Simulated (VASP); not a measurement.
Runs of VASP 6.6.1 on MnHg. The structure is that of space group Pm-3m (No. 221), or close to it. The cells are those of the table. 

| cell | gap on the mesh (eV) | pressure (GPa) | moment (μB) |
| --- | --- | --- | --- |
| a = 3.326 Å, 2 atoms | none | -5.5 | 3.89 |
| a = 3.391 Å, 2 atoms | none | (b) | (a) |
| a = 3.259 Å, 2 atoms | none | -0.8 | 3.76 |
| a = 3.359 Å, 2 atoms | none | (c) | 4.00 |
| a = 3.293 Å, 2 atoms | none | -3.6 | 3.79 |

Alike in all rows: task single point; level PBEsol; potentials or basis VASP PAW PBE potentials, release 64 (Mn_pv, Hg); spin collinear, ferromagnetic start; k mesh 9 × 9 × 9; cutoff (eV) 500; smearing fermi-dirac 0.05 eV.

Task: Estimate the missing entries.

Result: (a) 4.07; (b) -8.0; (c) -6.7.

Caveats: the PAW data sets were made with another functional, which shifts forces and pressure a little; spin-orbit coupling is left out, which moves the levels of the heavy elements; the cell stands under tension (at least some runs).

A k mesh can miss the band edges, and the runs leave out spin-orbit coupling on Hg.

A gap of «none» marks levels without a gap at the run's occupations.

Cost: 5 timed runs behind this (PBEsol single point; inputs of 2 atoms) took 50 s to 1.8 min of wall time each (median 54 s), on one MPI rank of Intel Xeon 8481C. Launch command: `mpirun -np 1 vasp_std > vasp.out`. The hosts were shared with other jobs.
